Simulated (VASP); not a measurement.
# Zn in VASP: single point with PBE

Aim: the single point of Zn with PBE.

All numbers are computed with VASP 6.6.1; they aren't measurements. Logs are shortened: lines on timing, memory, paths and dates and some standing lists are left out, and cuts for length are marked.

### Step 1. The cell of the first run

The cell holds a sublattice, 1 atom: a = 4.079 Å, b = 4.079 Å, c = 4.079 Å, α = 90.00°, β = 90.00°, γ = 90.00°.

### Step 2. Single point, PBE

Input file INCAR:

```
SYSTEM = Zn
PREC = Accurate
ENCUT = 400
EDIFF = 1E-6
ISMEAR = 0
SIGMA = 0.1
LREAL = .False.
LASPH = .True.
NELM = 120
ALGO = Normal
ISIF = 2
LWAVE = .False.
LCHARG = .True.
GGA = PE
LELF = .True.
LVHAR = .True.
NBANDS = 12
GGA_COMPAT = .False.
```

Input file KPOINTS:

```
regular mesh
0
Gamma
  8 8 8
  0 0 0
```

Input file POSCAR:

```
Zn
1.0
    4.0785133400      0.0000000000      0.0000000000
    0.0000000000      4.0785133400      0.0000000000
    0.0000000000      0.0000000000      4.0785133400
Zn
1
Direct
    0.5000000000      0.5000000000      0.5000000000
```

Potentials or basis: VASP PAW PBE potentials, release 64 (Zn).

The run is started by

```bash
$ cat potpaw_PBE.64/Zn/POTCAR > POTCAR
$ mpirun -np 1 vasp_std > vasp.out
```

OUTCAR:

```text
SYSTEM = Zn
   PREC = Accurate
   ENCUT = 400
   EDIFF = 1E-6
   ISMEAR = 0
   LREAL = .False.
   LASPH = .True.
   NELM = 120
   ISIF = 2
   GGA = PE

 ion  position               nearest neighbor table
   1  0.500  0.500  0.500-

  LATTYP: Found a simple cubic cell.
 ALAT       =     4.0785133400

  Lattice vectors:

 A1 = (   4.0785133400,   0.0000000000,   0.0000000000)
 A2 = (   0.0000000000,   4.0785133400,   0.0000000000)
 A3 = (   0.0000000000,   0.0000000000,   4.0785133400)

Analysis of symmetry for initial positions (statically):
=====================================================================
 Subroutine PRICEL returns:
 Original cell was already a primitive cell.

 Routine SETGRP: Setting up the symmetry group for a
 simple cubic supercell.

 Subroutine GETGRP returns: Found 48 space group operations
 (whereof 48 operations were pure point group operations)
 out of a pool of 48 trial point group operations.

The static configuration has the point symmetry O_h .

Analysis of symmetry for dynamics (positions and initial velocities):
=====================================================================
 Subroutine PRICEL returns:
 Original cell was already a primitive cell.

 Routine SETGRP: Setting up the symmetry group for a
 simple cubic supercell.

 Subroutine GETGRP returns: Found 48 space group operations
 (whereof 48 operations were pure point group operations)
 out of a pool of 48 trial point group operations.

The dynamic configuration has the point symmetry O_h .

 Subroutine INISYM returns: Found 48 space group operations
 (whereof 48 operations are pure point group operations),
 and found     1 'primitive' translations

----------------------------------------------------------------------------------------

                                     Primitive cell

  volume of cell :      67.8431

  direct lattice vectors                    reciprocal lattice vectors
     4.078513340  0.000000000  0.000000000     0.245187380  0.000000000  0.000000000
     0.000000000  4.078513340  0.000000000     0.000000000  0.245187380  0.000000000
     0.000000000  0.000000000  4.078513340     0.000000000  0.000000000  0.245187380

  length of vectors
     4.078513340  4.078513340  4.078513340     0.245187380  0.245187380  0.245187380

  position of ions in fractional coordinates (direct lattice)
     0.500000000  0.500000000  0.500000000

  ion indices of the primitive-cell ions
   primitive index   ion index
                 1           1

----------------------------------------------------------------------------------------

 KPOINTS: regular mesh

Automatic generation of k-mesh.
 Grid dimensions read from file:
 generate k-points for:    8    8    8

 Generating k-lattice:

  Cartesian coordinates                     Fractional coordinates (reciprocal lattice)
     0.030648422  0.000000000  0.000000000     0.125000000  0.000000000  0.000000000
     0.000000000  0.030648422  0.000000000     0.000000000  0.125000000  0.000000000
     0.000000000  0.000000000  0.030648422     0.000000000  0.000000000  0.125000000

  Length of vectors
     0.030648422  0.030648422  0.030648422

  Shift w.r.t. Gamma in fractional coordinates (k-lattice)
     0.000000000  0.000000000  0.000000000

 Subroutine IBZKPT returns following result:
 ===========================================

 Found     35 irreducible k-points:

 Following reciprocal coordinates:
            Coordinates               Weight
  0.000000  0.000000  0.000000      1.000000
  0.125000  0.000000  0.000000      6.000000
  0.250000  0.000000  0.000000      6.000000
  0.375000  0.000000  0.000000      6.000000
  0.500000  0.000000  0.000000      3.000000
  0.125000  0.125000  0.000000     12.000000
[... 16 lines left out ...]
  0.375000  0.375000  0.125000     24.000000
  0.500000  0.375000  0.125000     24.000000
 [... further k-points ...]
   k-points           NKPTS =     35   k-points in BZ     NKDIM =     35   number of bands    NBANDS=     12
   number of dos      NEDOS =    301   number of ions     NIONS =      1
   total plane-waves  NPLWV =  21952
   dimension x,y,z NGX =    28 NGY =   28 NGZ =   28
   dimension x,y,z NGXF=    56 NGYF=   56 NGZF=   56
   ions per type =               1
   NGX,Y,Z   is equivalent  to a cutoff of  11.41, 11.41, 11.41 a.u.
   NGXF,Y,Z  is equivalent  to a cutoff of  22.83, 22.83, 22.83 a.u.
 SYSTEM =  Zn
   PREC   = accura    normal or accurate (medium, high low for compatibility)
   ISTART =      0    job   : 0-new  1-cont  2-samecut
   ICHARG =      2    charge: 1-file 2-atom 10-const
   ISPIN  =      1    spin polarized calculation?
   LNONCOLLINEAR =      F non collinear calculations
   LSORBIT =      F    spin-orbit coupling
   LASPH  =      T    aspherical Exc in radial PAW
   ENCUT  =  400.0 eV  29.40 Ry    5.42 a.u.   6.65  6.65  6.65*2*pi/ulx,y,z
   NELM   =    120;   NELMIN=  2; NELMDL= -5     # of ELM steps
   EDIFF  = 0.1E-05   stopping-criterion for ELM
   LREAL  =      F    real-space projection
   EDIFFG = 0.1E-04   stopping-criterion for IOM
   NSW    =      0    number of steps for IOM
   IBRION =     -1    ionic relax: 0-MD 1-quasi-New 2-CG
   NFREE  =      0    steps in history (QN), initial steepest desc. (CG)
   ISIF   =      2    stress and relaxation
   ISYM   =      2    0-nonsym 1-usesym 2-fastsym
   POTIM  = 0.5000    time-step for ionic-motion
   TEBEG  =    0.0;   TEEND  =   0.0 temperature during run
   PSTRESS=    0.0 pullay stress
   NELECT =      12.0000    total number of electrons
   NUPDOWN=      -1.0000    fix difference up-down
   EMIN   =  10.00;   EMAX   =-10.00  energy-range for DOS
   EFERMI =   0.00;   METHOD = LEGACY
   ISMEAR =     0;   SIGMA  =   0.10  broadening in eV -4-tet -1-fermi 0-gaus
   EFERMI_NEDOS =   21; number of points for ismear=-14 and -15
   IALGO  =     38    algorithm
   IMIX   =      4    mixing-type and parameters
     AMIX     =   0.40;   BMIX     =  1.00
     AMIX_MAG =   1.60;   BMIX_MAG =  1.00
  volume/ion in A,a.u.               =      67.84       457.83
  Fermi-wavevector in a.u.,A,eV,Ry     =   0.918967  1.736596 11.490131  0.844501
  Thomas-Fermi vector in A             =   2.044108
   LORBIT       =      0    0 simple, 1 ext, 2 COOP (PROOUT), +10 PAW based schemes
   GGA     = PE    functional components
   LHFCALC =     F    Hartree Fock is set to
   AEXX    =    0.0000 exact exchange contribution
   IVDW    =     0    specifies the selected vdW correction
   LEPSILON=     F    determine dielectric tensor
   LRPA    =     F    only Hartree local field effects (RPA)
 non-spin polarized calculation
 Gauss-broadening in eV      SIGMA  =   0.10
  energy-cutoff  :      400.00
  volume of cell :       67.84
 maximum number of plane-waves:      1245
 NGX is ok and might be reduce to    28
   NGX = 13   NGY = 13   NGZ = 13

 number of electron      12.0000027 magnetization

 Free energy of the ion-electron system (eV)
  ---------------------------------------------------
  ext. energy  EPLUGINS =         0.00000000
  ---------------------------------------------------
  free energy    TOTEN  =        -0.10218284 eV

  energy without entropy =       -0.10218284  energy(sigma->0) =       -0.10218284

 E-fermi :  -2.4138     XC(G=0):  -5.2062

 val. band max:       -2.8055131924   @ k =   0.5000   0.5000   0.5000
 cond. band min:      -1.5118360120   @ k =   0.5000   0.0000   0.0000
 fundamental gap:      1.2936771804
 Fermi energy:        -2.4138062708

 k-point     1 :       0.0000    0.0000    0.0000
  band No.  band energies     occupation
      1      -8.5918      2.00000
      2      -8.5918      2.00000
      3      -8.5287      2.00000
      4      -8.5287      2.00000
      5      -8.5287      2.00000
      6      -5.8352      2.00000
      7       3.0276      0.00000
      8       3.0276      0.00000
      9       3.0276      0.00000
     10       4.4869      0.00000
     11       5.8398      0.00000
     12       5.8398      0.00000

 k-point     2 :       0.1250    0.0000    0.0000
  band No.  band energies     occupation
      1      -8.5912      2.00000
      2      -8.5845      2.00000
      3      -8.5313      2.00000
      4      -8.5313      2.00000
      5      -8.5285      2.00000
      6      -5.7253      2.00000
      7       1.8184      0.00000
      8       3.1272      0.00000
      9       3.1272      0.00000
     10       4.9264      0.00000
     11       5.9634      0.00000
     12       6.9846      0.00000

 k-point     3 :       0.2500    0.0000    0.0000
  band No.  band energies     occupation
      1      -8.5899      2.00000
      2      -8.5675      2.00000
      3      -8.5375      2.00000
      4      -8.5375      2.00000
      5      -8.5280      2.00000
      6      -5.4145      2.00000
      7       0.2286      0.00000
      8       3.3965      0.00000
      9       3.3965      0.00000
     10       5.3897      0.00000
     11       6.3253      0.00000
     12       8.8058      0.00000
[... 286 lines left out ...]
 k-point    23 :       0.3750    0.3750    0.1250
  band No.  band energies     occupation
      1      -8.5647      2.00000
      2      -8.5603      2.00000
      3      -8.5454      2.00000
      4      -8.5452      2.00000
      5      -8.5201      2.00000
      6      -4.0928      2.00000
      7      -0.0417      0.00000
      8       0.0490      0.00000
      9       3.3943      0.00000
     10       3.8898      0.00000
     11       7.5165      0.00000
     12       8.0007      0.00000

 k-point    24 :       0.5000    0.3750    0.1250
  band No.  band energies     occupation
      1      -8.5682      2.00000
      2      -8.5589      2.00000
      3      -8.5479      2.00000
      4      -8.5450      2.00000
      5      -8.5135      2.00000
      6      -3.8755      2.00000
      7      -0.4898      0.00000
      8       0.2508      0.00000
      9       3.3753      0.00000
     10       3.5824      0.00000
     11       7.3678      0.00000
     12       8.0674      0.00000

 [... further k-points ...]

------------------------ aborting loop because EDIFF is reached ----------------------------------------

  FORCE on cell =-STRESS in cart. coord.  units (eV):
  Direction    XX          YY          ZZ          XY          YZ          ZX
  --------------------------------------------------------------------------------------
  -------------------------------------------------------------------------------------
  Total       -0.2216804     -0.2216804     -0.2216804      0.0000000      0.0000000     -0.0000000
  in kB       -5.2351881     -5.2351881     -5.2351881      0.0000000      0.0000000     -0.0000000
  external PRESSURE =      -5.2351881 kB  Pullay stress =       0.0000000 kB

 VOLUME and BASIS-vectors are now :
 -----------------------------------------------------------------------------
  energy-cutoff  :      400.00
  volume of cell :       67.84
      direct lattice vectors                 reciprocal lattice vectors
     4.078513340  0.000000000  0.000000000     0.245187380  0.000000000  0.000000000
     0.000000000  4.078513340  0.000000000     0.000000000  0.245187380  0.000000000
     0.000000000  0.000000000  4.078513340     0.000000000  0.000000000  0.245187380

 POSITION                                       TOTAL-FORCE (eV/Angst)
 -----------------------------------------------------------------------------------
      2.03926      2.03926      2.03926         0.000000      0.000000      0.000000
 -----------------------------------------------------------------------------------
    total drift:                                0.000000      0.000000      0.000000

  FREE ENERGIE OF THE ION-ELECTRON SYSTEM (eV)
  ---------------------------------------------------
  free  energy   TOTEN  =        -0.1021828433 eV

  energy  without entropy=       -0.1021828432  energy(sigma->0) =       -0.10218284
```

Run time: 7.4 s. Hardware: 1 thread of AMD EPYC 9R45 (Zen 5), shared host; peak memory 0.13 GiB.

What came out:

| Item | Value |
| --- | --- |
| Free energy | -0.1022 eV |
| Pressure | -0.5 GPa |
| Band gap on the k mesh | 1.29 eV, indirect (least direct gap 3.25 eV) |
